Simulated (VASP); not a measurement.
# NaHF2 (R-3m) in VASP: a series of runs

The runs below take NaHF2 through single point, with PBEsol+D3(BJ).

Everything below comes from runs of VASP 6.6.1. Logs are shortened: lines on timing, memory, paths and dates and some standing lists are left out, and cuts for length are marked.

**1. The cell of the first run**

Symmetry: R-3m, No. 166, trigonal system. The conventional cell has a = 3.508 Å, b = 3.508 Å, c = 11.734 Å, α = 90.00°, β = 90.00°, γ = 120.00°. Within 3.0 Å of Na (site symmetry -3m) lie 6 F at 2.25 Å and 6 H at 2.82 Å. Within 1.3 Å of H (site symmetry -3m) lie 2 F at 0.98 Å. Within 1.3 Å of F (site symmetry 3m) lie 1 H at 0.98 Å.

**2. Single point, PBEsol+D3(BJ)**

File INCAR:

```
PREC = Accurate
ENCUT = 520
EDIFF = 1E-6
ISMEAR = 0
SIGMA = 0.05
LREAL = False
LASPH = True
NELM = 100
ALGO = Normal
ISIF = 2
LWAVE = False
LCHARG = False
GGA = PS
IVDW = 12
NBANDS = 19
```

File KPOINTS:

```
regular mesh
0
Gamma
  9 9 9
```

File POSCAR:

```
NaHF2
1.0
    1.7538500000      1.0125857696      3.9112000000
   -1.7538500000      1.0125857696      3.9112000000
    0.0000000000     -2.0251715392      3.9112000000
Na H F
1 1 2
Direct
    0.0000000000      0.0000000000      0.0000000000
    0.5000000000      0.5000000000      0.5000000000
    0.4168825606      0.4168825606      0.4168825606
    0.5831174394      0.5831174394      0.5831174394
```

Potentials or basis: VASP PAW PBE potentials, release 64 (Na_pv, H, F).

Command:

```bash
> cat potpaw_PBE.64/Na_pv/POTCAR potpaw_PBE.64/H/POTCAR potpaw_PBE.64/F/POTCAR > POTCAR
> mpirun -np 1 vasp_std > vasp.out
```

OUTCAR:

```text
PREC = Accurate
   ENCUT = 520
   EDIFF = 1E-6
   ISMEAR = 0
   LREAL = False
   LASPH = True
   NELM = 100
   ISIF = 2
   GGA = PS
   IVDW = 12
 IVDW          = 12

 ion  position               nearest neighbor table
   1  0.000  0.000  0.000-   4 2.25   3 2.25   4 2.25   4 2.25   3 2.25   3 2.25
   2  0.500  0.500  0.500-   3 0.98   4 0.98
   3  0.417  0.417  0.417-   2 0.98   1 2.25   1 2.25   1 2.25
   4  0.583  0.583  0.583-   2 0.98   1 2.25   1 2.25   1 2.25

  LATTYP: Found a trigonal (rhomboedric) cell.
 ALAT       =     4.4044074747
 COS(alpha) =     0.6828681158

  Lattice vectors:

 A1 = (   1.7538500000,   1.0125857696,   3.9112000000)
 A2 = (  -1.7538500000,   1.0125857696,   3.9112000000)
 A3 = (   0.0000000000,  -2.0251715392,   3.9112000000)

Analysis of symmetry for initial positions (statically):
=====================================================================
 Subroutine PRICEL returns:
 Original cell was already a primitive cell.

 Routine SETGRP: Setting up the symmetry group for a
 trigonal (rhombohedral) supercell.

 Subroutine GETGRP returns: Found 12 space group operations
 (whereof 12 operations were pure point group operations)
 out of a pool of 12 trial point group operations.

The static configuration has the point symmetry D_3d.

Analysis of symmetry for dynamics (positions and initial velocities):
=====================================================================
 Subroutine PRICEL returns:
 Original cell was already a primitive cell.

 Routine SETGRP: Setting up the symmetry group for a
 trigonal (rhombohedral) supercell.

 Subroutine GETGRP returns: Found 12 space group operations
 (whereof 12 operations were pure point group operations)
 out of a pool of 12 trial point group operations.

The dynamic configuration has the point symmetry D_3d.

 Subroutine INISYM returns: Found 12 space group operations
 (whereof 12 operations are pure point group operations),
 and found     1 'primitive' translations

----------------------------------------------------------------------------------------

                                     Primitive cell

  volume of cell :      41.6760

  direct lattice vectors                    reciprocal lattice vectors
     1.753850000  1.012585770  3.911200000     0.285087094  0.164595111  0.085225336
    -1.753850000  1.012585770  3.911200000    -0.285087094  0.164595111  0.085225336
     0.000000000 -2.025171539  3.911200000     0.000000000 -0.329190221  0.085225336

[... 82 lines left out ...]
   LNONCOLLINEAR =      F non collinear calculations
   LSORBIT =      F    spin-orbit coupling
   LASPH  =      T    aspherical Exc in radial PAW
   ENCUT  =  520.0 eV  38.22 Ry    6.18 a.u.   8.19  8.19  8.19*2*pi/ulx,y,z
   NELM   =    100;   NELMIN=  2; NELMDL= -5     # of ELM steps
   EDIFF  = 0.1E-05   stopping-criterion for ELM
   LREAL  =      F    real-space projection
[... 7 lines left out ...]
   TEBEG  =    0.0;   TEEND  =   0.0 temperature during run
   PSTRESS=    0.0 pullay stress
   NELECT =      22.0000    total number of electrons
   NUPDOWN=      -1.0000    fix difference up-down
   EMIN   =  10.00;   EMAX   =-10.00  energy-range for DOS
   EFERMI =   0.00;   METHOD = LEGACY
   ISMEAR =     0;   SIGMA  =   0.05  broadening in eV -4-tet -1-fermi 0-gaus
   EFERMI_NEDOS =   21; number of points for ismear=-14 and -15
   IALGO  =     38    algorithm
   IMIX   =      4    mixing-type and parameters
     AMIX     =   0.40;   BMIX     =  1.00
     AMIX_MAG =   1.60;   BMIX_MAG =  1.00
  volume/ion in A,a.u.               =      10.42        70.31
  Fermi-wavevector in a.u.,A,eV,Ry     =   1.323083  2.500265 23.817673  1.750550
  Thomas-Fermi vector in A             =   2.452717
   LORBIT       =      0    0 simple, 1 ext, 2 COOP (PROOUT), +10 PAW based schemes
   GGA     = PS    functional components
   LHFCALC =     F    Hartree Fock is set to
   AEXX    =    0.0000 exact exchange contribution
   IVDW    =    12    specifies the selected vdW correction
   LEPSILON=     F    determine dielectric tensor
   LRPA    =     F    only Hartree local field effects (RPA)
 non-spin polarized calculation
 Gauss-broadening in eV      SIGMA  =   0.05
  energy-cutoff  :      520.00
  volume of cell :       41.68
 maximum number of plane-waves:      1143
 NGX is ok and might be reduce to    36

 number of electron      22.0000004 magnetization

 Free energy of the ion-electron system (eV)
  ---------------------------------------------------
  ext. energy  EPLUGINS =         0.00000000
  ---------------------------------------------------
  free energy    TOTEN  =       -16.41265448 eV

  energy without entropy =      -16.41265448  energy(sigma->0) =      -16.41265448

 E-fermi :  -2.4572     XC(G=0):  -8.7200

 val. band max:       -2.7157573821   @ k =   0.0000   0.0000   0.0000
 cond. band min:       3.9639518195   @ k =   0.0000   0.0000   0.0000
 fundamental gap:      6.6797092017
 Fermi energy:        -2.4572471711

 k-point     1 :       0.0000    0.0000    0.0000
  band No.  band energies     occupation
      1     -25.2809      2.00000
      2     -22.4193      2.00000
      3     -21.3378      2.00000
      4     -21.3378      2.00000
      5     -21.1582      2.00000
      6      -9.3505      2.00000
[... 505 lines left out ...]
      6      -8.7539      2.00000
[... 11 lines left out ...]
     18      18.4013      0.00000
     19      19.5744      0.00000

 [... further k-points ...]

------------------------ aborting loop because EDIFF is reached ----------------------------------------

 Edisp (eV)   -0.31876

 E8    (eV) :    -0.1901

  FORCE on cell =-STRESS in cart. coord.  units (eV):
  Direction    XX          YY          ZZ          XY          YZ          ZX
  --------------------------------------------------------------------------------------
  -------------------------------------------------------------------------------------
  Total       0.27592     0.27592    17.71376     0.00000     0.00000     0.00000
  in kB      10.60742    10.60742   680.98207     0.00000     0.00000     0.00000
  external pressure =      234.07 kB  Pullay stress =        0.00 kB

 VOLUME and BASIS-vectors are now :
 -----------------------------------------------------------------------------
  energy-cutoff  :      520.00
  volume of cell :       41.68
      direct lattice vectors                 reciprocal lattice vectors
     1.753850000  1.012585770  3.911200000     0.285087094  0.164595111  0.085225336
    -1.753850000  1.012585770  3.911200000    -0.285087094  0.164595111  0.085225336
     0.000000000 -2.025171539  3.911200000     0.000000000 -0.329190221  0.085225336

 POSITION                                       TOTAL-FORCE (eV/Angst)
 -----------------------------------------------------------------------------------
      0.00000      0.00000      0.00000        -0.000000     -0.000000      0.000000
      0.00000      0.00000      5.86680         0.000000     -0.000000      0.000000
      0.00000      0.00000      4.89153        -0.000000      0.000000     -8.109215
      0.00000      0.00000      6.84207        -0.000000      0.000000      8.109215
 -----------------------------------------------------------------------------------
    total drift:                               -0.000000     -0.000000      0.000000

  FREE ENERGIE OF THE ION-ELECTRON SYSTEM (eV)
  ---------------------------------------------------
  free  energy   TOTEN  =       -16.7314167361 eV

  energy  without entropy=      -16.7314167361  energy(sigma->0) =      -16.73141674
```

stdout:

```text
POSCAR found type information on POSCAR NaH F
 POSCAR found :  3 types and       4 ions
 scaLAPACK will be used
 -----------------------------------------------------------------------------
|                                                                             |
|                                                                             |
|     You enforced a specific xc type in the INCAR file but a different       |
|     I HOPE YOU KNOW WHAT YOU ARE DOING!                                     |
|                                                                             |
 -----------------------------------------------------------------------------

 LDA part: xc-table for (Slater+PW92), standard interpolation
 POSCAR, INCAR and KPOINTS ok, starting setup
 FFT: planning ... GRIDC
 FFT: planning ... GRID_SOFT
 FFT: planning ... GRID
 WAVECAR not read
 entering main loop
```

It took 66 s on 1 thread of Intel Xeon Platinum 8259CL at 2.50GHz (Skylake/Cascade Lake), shared host; peak memory 0.24 GiB.

Results:

```
Free energy                : -16.7314 eV
Pressure                   : 23.4 GPa
Largest force              : 8.109 eV/Å
Band gap on the k mesh     : 6.68 eV
Dispersion energy per atom : -0.080 eV
```

Forces in eV/Å, atoms in the order of the input:
```
Na   0.000  0.000  0.000
H    0.000  0.000  0.000
F    0.000  0.000 -8.109
F    0.000  0.000  8.109
```

Caveat: the stress differs along the axes, from 1 to 68 GPa; the PAW data sets were made with another functional, which shifts forces and pressure a little. A k mesh can miss the band edges.

**3. Single point, PBEsol+D3(BJ)**

This run uses another cell than the first one, of 10.56 Å³/atom.

File INCAR:

```
ALGO = Normal
EDIFF = 1E-6
ENCUT = 520
GGA = PS
ISIF = 2
ISMEAR = 0
IVDW = 12
LASPH = True
LCHARG = False
LREAL = False
LWAVE = False
NBANDS = 19
NELM = 80
PREC = Accurate
SIGMA = 0.05
```

File KPOINTS:

```
k-points
0
Gamma
  9 9 9
```

File POSCAR:

```
NaHF2
1.0
    1.6339000000      0.9433326048      4.5691544269
   -1.6339000000      0.9433326048      4.5691544269
    0.0000000000     -1.8866652097      4.5691544269
Na H F
1 1 2
Direct
    0.0000000000      0.0000000000      0.0000000000
    0.5000000000      0.5000000000      0.5000000000
    0.4168825606      0.4168825606      0.4168825606
    0.5831174394      0.5831174394      0.5831174394
```

Potentials or basis: VASP PAW PBE potentials, release 64 (Na_pv, H, F).

Command:

```bash
> cat potpaw_PBE.64/Na_pv/POTCAR potpaw_PBE.64/H/POTCAR potpaw_PBE.64/F/POTCAR > POTCAR
> mpirun -np 1 vasp_std > vasp.out
```

Run time: 89 s. Hardware: 1 thread of Intel Xeon Platinum 8259CL at 2.50GHz (Skylake/Cascade Lake), shared host; peak memory 0.26 GiB.

It converged, with:

```yaml
Free_energy: -17.9295 eV
Pressure: 3.5 GPa
Largest_force: 0.212 eV/Å
Band_gap_on_the_k_mesh: 7.29 eV (least direct gap 7.54 eV)
Dispersion_energy_per_atom: -0.079 eV
```

Forces in eV/Å, atoms in the order of the input:
```
Na   0.000  0.000  0.000
H    0.000  0.000  0.000
F    0.000  0.000  0.212
F    0.000  0.000 -0.212
```

Stress tensor (GPa, compression positive):
```
3.93 0.00 0.00
0.00 3.93 0.00
0.00 0.00 2.72
```

Levels at points of the mesh, in eV from the valence-band top:
| k point | band 9 | band 10 | band 11 | band 12 | band 13 | band 14 |
| --- | --- | --- | --- | --- | --- | --- |
| (0.00, 0.00, 0.00) | -0.26 | -0.26 | -0.25 | 7.29 | 13.66 | 14.89 |

Caveat: the cell stands under pressure; the PAW data sets were made with another functional, which shifts forces and pressure a little.

(Continued in part 2 of 2.)
